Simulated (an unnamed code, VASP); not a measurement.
Two plane-wave programs on AlN

```xyz
4
Lattice="3.1211 0.0000 0.0000 -1.5605 2.7029 0.0000 0.0000 0.0000 17.5000" Properties=species:S:1:pos:R:3 pbc="T T T"
Al    0.0000    1.8020    4.5000
Al    1.5605    1.8020    9.2000
N     1.5605    0.9010    4.5000
N     3.1211    0.9010    9.2000
```

Alike in both runs: task single point; functional PBE; dispersion D3(BJ); k mesh 9 × 9 × 1; occupations gaussian, width 0.05 eV; no spin polarisation.

|  | VASP | unnamed code |
| --- | --- | --- |
| version | VASP 6.6.1 | unnamed code |
| potentials or method | VASP PAW PBE potentials, release 64 (Al, N), cutoff 520 eV | scalar-relativistic, plane waves, PAW |
| valence electrons in the cell | 16 | 16 |

|  | VASP | unnamed code | unnamed code less VASP |
| --- | --- | --- | --- |
| gap on the k mesh at the Fermi level (eV) | 2.55 | 2.55 | -0.001 |
| least direct gap on the mesh (eV) | 3.28 | 3.27 | -0.003 |
| rms of the force components (eV/Å) | 0.026 | 0.026 | 0.0000 |

Cost of the runs:

|  | VASP | unnamed code |
| --- | --- | --- |
| wall time | not given | 6.1 s |
| run on | 1 core | 1 thread |
| processor | Intel Xeon Platinum 8488C (Sapphire Rapids) | Arm Neoverse V1 |
| launch command | `mpirun -np 1 vasp_std > vasp.out` | `dft run input.yaml --threads 1 --pin off --max-ram 3072MiB --backend cpu --events-out ev --progress --plain --runs-dir out` |

Each run was timed once on a host shared with other jobs, which can slow it. A time includes anything else that the run computed. The unnamed code was a development build.
